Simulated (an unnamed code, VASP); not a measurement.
## Two plane-wave programs on B

Contents of INCAR:

```
ALGO = Normal ; EDIFF = 1E-7
EDIFFG = -0.04 ; ENCUT = 500
GGA = PE ; GGA_COMPAT = F
IBRION = 2 ; ISIF = 3
ISMEAR = 0 ; LASPH = T
LCHARG = F ; LREAL = F
LWAVE = F ; NELM = 120
NELMIN = 4 ; NSW = 90
PREC = Accurate ; SIGMA = 0.1
```

The input KPOINTS:

```
k-points
0
Gamma
  10 10 10
```

POSCAR

```
B
1.0
    0.0000000000      1.5425117484      1.5425117484
    1.5425117484      0.0000000000      1.5425117484
    1.5425117484      1.5425117484      0.0000000000
B
1
Direct
    0.0000000000      0.0000000000      0.0000000000
```

Input for the unnamed code:

```yaml
crystal:
  lattice:
    - [0.0, 1.5425117484, 1.5425117484]
    - [1.5425117484, 0.0, 1.5425117484]
    - [1.5425117484, 1.5425117484, 0.0]
  atoms:
    - { symbol: B, position: [0.0, 0.0, 0.0] }
basis:
  ecutwfc: 420
kpoints:
  mp_grid: { grid: [10, 10, 10] }
hamiltonian:
  xc: pbe
scf:
  occupations: { method: gaussian, width: 0.1 }
  lower_state_search: "off"
output:
  forces: true
  stress: true
  eigenvalues: true
relax:
  adjacent_minimum: "off"
  f_tol: 0.04
  max_steps: 70
  cell: { stress_tol: 0.4 }
```

Alike in both runs: task relaxation of cell and atoms; functional PBE; k mesh 10 × 10 × 10; occupations gaussian, width 0.1 eV; no spin polarisation.

```csv
,VASP,unnamed code
version,VASP 6.6.1,unnamed code
potentials or method,"VASP PAW PBE potentials, release 64 (B), cutoff 500 eV","scalar-relativistic, plane waves, PAW"
valence electrons in the cell,3,3
```

VASP gave:

| Item | Value |
| --- | --- |
| gap on the k mesh at the Fermi level, each at its own relaxed structure (eV) | none |
| relaxed volume (Å³/atom) | 5.88 |
| relaxed cell length with the largest relative difference (Å) | 2.025 |

**Question.** What did the unnamed code give for the same quantities?

**Answer.** gap on the k mesh at the Fermi level, each at its own relaxed structure (eV): none; relaxed volume (Å³/atom): 5.88; relaxed cell length with the largest relative difference (Å): 2.026.

A gap of «none» marks a metal or a gap that the smearing closes.

Noted on VASP's run: the volume moved by over 15 %.
